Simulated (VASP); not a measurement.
# TmI4 (P4/mmm) in VASP: single point with PBE

Aim: the single point of TmI4 with PBE.

Program: VASP 6.6.1. These are calculated values, not measurements. Logs are shortened: lines on timing, memory, paths and dates and some standing lists are left out, and cuts for length are marked.

## (1) The cell of the first run

The structure is tetragonal, space group P4/mmm (No. 123). The conventional cell has a = 7.708 Å, b = 7.708 Å, c = 5.102 Å, α = 90.00°, β = 90.00°, γ = 90.00°. Within 3.8 Å of Tm (site symmetry 4/mmm) lie 4 I at 2.86 Å. Within 3.8 Å of I (site symmetry m2m) lie 1 Tm at 2.86 Å and 2 I at 3.67 Å.

The cell was generated, and may not be a known phase.

## (2) Single point, PBE

Input file INCAR:

```
ALGO = Normal ; EDIFF = 1E-6
ENCUT = 500 ; GGA = PE
GGA_COMPAT = F ; ISIF = 2
ISMEAR = 0 ; LASPH = T
LCHARG = T ; LELF = T
LMAXMIX = 6 ; LREAL = F
LVHAR = T ; LWAVE = F
NBANDS = 26 ; NELM = 200
PREC = Accurate ; SIGMA = 0.2
```

Input file KPOINTS:

```
k-points
0
Gamma
  3 3 4
```

Input file POSCAR:

```
TmI4
1.0
    7.7082508286      0.0000000000      0.0000000000
    0.0000000000      7.7082508286      0.0000000000
    0.0000000000      0.0000000000      5.1019934664
Tm I
1 4
Direct
    0.0000000000      0.0000000000      0.5000000000
    0.7378576479      0.7378576479      0.5000000000
    0.2621423521      0.2621423521      0.5000000000
    0.2621423521      0.7378576479      0.5000000000
    0.7378576479      0.2621423521      0.5000000000
```

Potentials or basis: VASP PAW PBE potentials, release 64 (Tm_3, I), 4f in core.

The run is started by

```sh
$ cat potpaw_PBE.64/Tm_3/POTCAR potpaw_PBE.64/I/POTCAR > POTCAR
$ mpirun -np 1 vasp_std > vasp.out
```

OUTCAR:

```text
EDIFF = 1E-6
   ENCUT = 500
   GGA = PE
   ISIF = 2
   ISMEAR = 0
   LASPH = T
   LREAL = F
   NELM = 200
   PREC = Accurate

 ion  position               nearest neighbor table
   1  0.000  0.000  0.500-   2 2.86   3 2.86   4 2.86   5 2.86
   2  0.738  0.738  0.500-   1 2.86
   3  0.262  0.262  0.500-   1 2.86
   4  0.262  0.738  0.500-   1 2.86
   5  0.738  0.262  0.500-   1 2.86

  LATTYP: Found a simple tetragonal cell.
 ALAT       =     7.7082508286
 C/A-ratio  =     0.6618873179

  Lattice vectors:

 A1 = (   7.7082508286,   0.0000000000,   0.0000000000)
 A2 = (   0.0000000000,   7.7082508286,   0.0000000000)
 A3 = (   0.0000000000,   0.0000000000,   5.1019934664)

Analysis of symmetry for initial positions (statically):
=====================================================================
 Subroutine PRICEL returns:
 Original cell was already a primitive cell.

 Routine SETGRP: Setting up the symmetry group for a
 simple tetragonal supercell.

 Subroutine GETGRP returns: Found 16 space group operations
 (whereof 16 operations were pure point group operations)
 out of a pool of 16 trial point group operations.

The static configuration has the point symmetry D_4h.

Analysis of symmetry for dynamics (positions and initial velocities):
=====================================================================
 Subroutine PRICEL returns:
 Original cell was already a primitive cell.

 Routine SETGRP: Setting up the symmetry group for a
 simple tetragonal supercell.

 Subroutine GETGRP returns: Found 16 space group operations
 (whereof 16 operations were pure point group operations)
 out of a pool of 16 trial point group operations.

The dynamic configuration has the point symmetry D_4h.

 Subroutine INISYM returns: Found 16 space group operations
 (whereof 16 operations are pure point group operations),
 and found     1 'primitive' translations

----------------------------------------------------------------------------------------

                                     Primitive cell

  volume of cell :     303.1458

  direct lattice vectors                    reciprocal lattice vectors
     7.708250829  0.000000000  0.000000000     0.129731118  0.000000000  0.000000000
     0.000000000  7.708250829  0.000000000     0.000000000  0.129731118  0.000000000
     0.000000000  0.000000000  5.101993466     0.000000000  0.000000000  0.196001819

  length of vectors
     7.708250829  7.708250829  5.101993466     0.129731118  0.129731118  0.196001819

  position of ions in fractional coordinates (direct lattice)
     0.000000000  0.000000000  0.500000000
     0.737857648  0.737857648  0.500000000
     0.262142352  0.262142352  0.500000000
     0.262142352  0.737857648  0.500000000
     0.737857648  0.262142352  0.500000000

  ion indices of the primitive-cell ions
   primitive index   ion index
                 1           1
                 2           2
                 3           3
                 4           4
                 5           5

----------------------------------------------------------------------------------------

 KPOINTS: k-points

Automatic generation of k-mesh.
 Grid dimensions read from file:
 generate k-points for:    3    3    4

 Generating k-lattice:

  Cartesian coordinates                     Fractional coordinates (reciprocal lattice)
     0.043243706  0.000000000  0.000000000     0.333333333  0.000000000  0.000000000
     0.000000000  0.043243706  0.000000000     0.000000000  0.333333333  0.000000000
     0.000000000  0.000000000  0.049000455     0.000000000  0.000000000  0.250000000

  Length of vectors
     0.043243706  0.043243706  0.049000455

  Shift w.r.t. Gamma in fractional coordinates (k-lattice)
     0.000000000  0.000000000  0.000000000

 Subroutine IBZKPT returns following result:
 ===========================================

 Found      9 irreducible k-points:

 Following reciprocal coordinates:
            Coordinates               Weight
  0.000000  0.000000  0.000000      1.000000
  0.333333  0.000000  0.000000      4.000000
  0.333333  0.333333  0.000000      4.000000
  0.000000  0.000000  0.250000      2.000000
  0.333333  0.000000  0.250000      8.000000
  0.333333  0.333333  0.250000      8.000000
  0.000000  0.000000  0.500000      1.000000
  0.333333  0.000000  0.500000      4.000000
  0.333333  0.333333  0.500000      4.000000
   k-points           NKPTS =      9   k-points in BZ     NKDIM =      9   number of bands    NBANDS=     26
   number of dos      NEDOS =    301   number of ions     NIONS =      5
   total plane-waves  NPLWV = 125440
   dimension x,y,z NGX =    56 NGY =   56 NGZ =   40
   dimension x,y,z NGXF=   112 NGYF=  112 NGZF=   80
   ions per type =               1   4
   NGX,Y,Z   is equivalent  to a cutoff of  12.08, 12.08, 13.03 a.u.
   NGXF,Y,Z  is equivalent  to a cutoff of  24.16, 24.16, 26.07 a.u.
 SYSTEM =  unknown system
   PREC   = accura    normal or accurate (medium, high low for compatibility)
   ISTART =      0    job   : 0-new  1-cont  2-samecut
   ICHARG =      2    charge: 1-file 2-atom 10-const
   ISPIN  =      1    spin polarized calculation?
   LNONCOLLINEAR =      F non collinear calculations
   LSORBIT =      F    spin-orbit coupling
   LASPH  =      T    aspherical Exc in radial PAW
   ENCUT  =  500.0 eV  36.75 Ry    6.06 a.u.  14.05 14.05  9.30*2*pi/ulx,y,z
   NELM   =    200;   NELMIN=  2; NELMDL= -5     # of ELM steps
   EDIFF  = 0.1E-05   stopping-criterion for ELM
   LREAL  =      F    real-space projection
   EDIFFG = 0.1E-04   stopping-criterion for IOM
   NSW    =      0    number of steps for IOM
   IBRION =     -1    ionic relax: 0-MD 1-quasi-New 2-CG
   NFREE  =      0    steps in history (QN), initial steepest desc. (CG)
   ISIF   =      2    stress and relaxation
   ISYM   =      2    0-nonsym 1-usesym 2-fastsym
   POTIM  = 0.5000    time-step for ionic-motion
   TEBEG  =    0.0;   TEEND  =   0.0 temperature during run
   PSTRESS=    0.0 pullay stress
   NELECT =      37.0000    total number of electrons
   NUPDOWN=      -1.0000    fix difference up-down
   EMIN   =  10.00;   EMAX   =-10.00  energy-range for DOS
   EFERMI =   0.00;   METHOD = LEGACY
   ISMEAR =     0;   SIGMA  =   0.20  broadening in eV -4-tet -1-fermi 0-gaus
   EFERMI_NEDOS =   21; number of points for ismear=-14 and -15
   IALGO  =     38    algorithm
   IMIX   =      4    mixing-type and parameters
     AMIX     =   0.40;   BMIX     =  1.00
     AMIX_MAG =   1.60;   BMIX_MAG =  1.00
  volume/ion in A,a.u.               =      60.63       409.15
  Fermi-wavevector in a.u.,A,eV,Ry     =   0.812066  1.534583  8.972387  0.659452
  Thomas-Fermi vector in A             =   1.921541
   LORBIT       =      0    0 simple, 1 ext, 2 COOP (PROOUT), +10 PAW based schemes
   GGA     = PE    functional components
   LHFCALC =     F    Hartree Fock is set to
   AEXX    =    0.0000 exact exchange contribution
   IVDW    =     0    specifies the selected vdW correction
   LEPSILON=     F    determine dielectric tensor
   LRPA    =     F    only Hartree local field effects (RPA)
 non-spin polarized calculation
 Gauss-broadening in eV      SIGMA  =   0.20
  energy-cutoff  :      500.00
  volume of cell :      303.15
 maximum number of plane-waves:      7710
   NGX = 29   NGY = 29   NGZ = 19

 number of electron      37.0000006 magnetization

 Free energy of the ion-electron system (eV)
  ---------------------------------------------------
  ext. energy  EPLUGINS =         0.00000000
  ---------------------------------------------------
  free energy    TOTEN  =       -13.88498407 eV

  energy without entropy =      -13.80361927  energy(sigma->0) =      -13.84430167

 E-fermi :  -0.2443     XC(G=0):  -6.3204

 val. band max:       -0.3865985733   @ k =   0.0000   0.0000   0.5000
 cond. band min:      -0.1863263669   @ k =   0.3333   0.0000   0.0000
 fundamental gap:      0.2002722064
 Fermi energy:        -0.2442661532

 k-point     1 :       0.0000    0.0000    0.0000
  band No.  band energies     occupation
      1     -26.3592      2.00000
      2     -25.8988      2.00000
      3     -25.8988      2.00000
      4     -12.2529      2.00000
      5     -11.7110      2.00000
      6     -11.7110      2.00000
[... 18 lines left out ...]
     25       4.6496      0.00000
     26       5.4992      0.00000

 k-point     2 :       0.3333    0.0000    0.0000
  band No.  band energies     occupation
      1     -26.3592      2.00000
      2     -25.8988      2.00000
      3     -25.8988      2.00000
      4     -12.1324      2.00000
      5     -11.8580      2.00000
      6     -11.7255      2.00000
[... 18 lines left out ...]
     25       5.1466      0.00000
     26       5.4896      0.00000

 k-point     3 :       0.3333    0.3333    0.0000
  band No.  band energies     occupation
      1     -26.3592      2.00000
      2     -25.8988      2.00000
      3     -25.8988      2.00000
      4     -12.0328      2.00000
      5     -11.8808      2.00000
      6     -11.7266      2.00000
[... 18 lines left out ...]
     25       5.0780      0.00000
     26       5.2887      0.00000

 k-point     4 :       0.0000    0.0000    0.2500
  band No.  band energies     occupation
      1     -26.3604      2.00000
      2     -25.8987      2.00000
      3     -25.8987      2.00000
      4     -12.2386      2.00000
      5     -11.6988      2.00000
      6     -11.6988      2.00000
[... 18 lines left out ...]
     25       4.5738      0.00000
     26       5.2733      0.00000

 k-point     5 :       0.3333    0.0000    0.2500
  band No.  band energies     occupation
      1     -26.3604      2.00000
      2     -25.8987      2.00000
      3     -25.8987      2.00000
      4     -12.1185      2.00000
      5     -11.8452      2.00000
      6     -11.7142      2.00000
[... 18 lines left out ...]
     25       5.2327      0.00000
     26       5.4516      0.00000

 k-point     6 :       0.3333    0.3333    0.2500
  band No.  band energies     occupation
      1     -26.3604      2.00000
      2     -25.8987      2.00000
      3     -25.8987      2.00000
      4     -12.0194      2.00000
      5     -11.8686      2.00000
      6     -11.7142      2.00000
[... 18 lines left out ...]
     25       4.9805      0.00000
     26       5.7674      0.00000

 k-point     7 :       0.0000    0.0000    0.5000
  band No.  band energies     occupation
      1     -26.3616      2.00000
      2     -25.8986      2.00000
      3     -25.8986      2.00000
      4     -12.2242      2.00000
      5     -11.6865      2.00000
      6     -11.6865      2.00000
[... 18 lines left out ...]
     25       4.5344      0.00000
     26       4.9980      0.00000

 k-point     8 :       0.3333    0.0000    0.5000
  band No.  band energies     occupation
      1     -26.3616      2.00000
      2     -25.8986      2.00000
      3     -25.8986      2.00000
      4     -12.1045      2.00000
      5     -11.8323      2.00000
      6     -11.7027      2.00000
[... 18 lines left out ...]
     25       5.3650      0.00000
     26       5.4045      0.00000

 k-point     9 :       0.3333    0.3333    0.5000
  band No.  band energies     occupation
      1     -26.3616      2.00000
      2     -25.8986      2.00000
      3     -25.8986      2.00000
      4     -12.0061      2.00000
      5     -11.8562      2.00000
      6     -11.7017      2.00000
[... 18 lines left out ...]
     25       4.7452      0.00000
     26       5.7470      0.00000

------------------------ aborting loop because EDIFF is reached ----------------------------------------

  FORCE on cell =-STRESS in cart. coord.  units (eV):
  Direction    XX          YY          ZZ          XY          YZ          ZX
  --------------------------------------------------------------------------------------
  -------------------------------------------------------------------------------------
  Total        1.4159614      1.4159614      0.6316849      0.0000000     -0.0000000      0.0000000
  in kB        7.4835976      7.4835976      3.3385627      0.0000000     -0.0000000      0.0000000
  external PRESSURE =       6.1019193 kB  Pullay stress =       0.0000000 kB

 VOLUME and BASIS-vectors are now :
 -----------------------------------------------------------------------------
  energy-cutoff  :      500.00
  volume of cell :      303.15
      direct lattice vectors                 reciprocal lattice vectors
     7.708250829  0.000000000  0.000000000     0.129731118  0.000000000  0.000000000
     0.000000000  7.708250829  0.000000000     0.000000000  0.129731118  0.000000000
     0.000000000  0.000000000  5.101993466     0.000000000  0.000000000  0.196001819

 POSITION                                       TOTAL-FORCE (eV/Angst)
 -----------------------------------------------------------------------------------
      0.00000      0.00000      2.55100        -0.000000     -0.000000     -0.000000
      5.68759      5.68759      2.55100         0.046318      0.046318     -0.000000
      2.02066      2.02066      2.55100        -0.046318     -0.046318     -0.000000
      2.02066      5.68759      2.55100        -0.046318      0.046318      0.000000
      5.68759      2.02066      2.55100         0.046318     -0.046318     -0.000000
 -----------------------------------------------------------------------------------
    total drift:                                0.000000     -0.000000      0.000000

  FREE ENERGIE OF THE ION-ELECTRON SYSTEM (eV)
  ---------------------------------------------------
  free  energy   TOTEN  =       -13.8849840683 eV

  energy  without entropy=      -13.8036192670  energy(sigma->0) =      -13.84430167
```

Wall time 44 s (1 thread of Intel Xeon 6975P-C (Granite Rapids), shared host); peak memory 0.36 GiB.

What came out:

```
Free energy            : -13.8850 eV
Pressure               : 0.6 GPa
Largest force          : 0.066 eV/Å
Band gap on the k mesh : zero (an odd number of electrons rules out a gap without spin polarisation)
```

Forces on the atoms (eV/Å):
```
Tm   0.000  0.000  0.000
I    0.046  0.046  0.000
I   -0.046 -0.046  0.000
I   -0.046  0.046  0.000
I    0.046 -0.046  0.000
```

Stress tensor (GPa, compression positive):
```
0.75 0.00 0.00
0.00 0.75 0.00
0.00 0.00 0.33
```

Caveat: spin-orbit coupling is left out, which moves the levels of the heavy elements; this functional lacks dispersion, which binds layers or chains, so the pressure and a relaxed spacing across them are unreliable; the 4f electrons are frozen in the core, so they carry no moment and show no levels; an odd number of electrons without spin polarisation forces a metal; a magnetic or distorted state may lie lower; the run has no spin polarisation.

The gap in the log of VASP goes by the Fermi energy; the results here count the filled bands.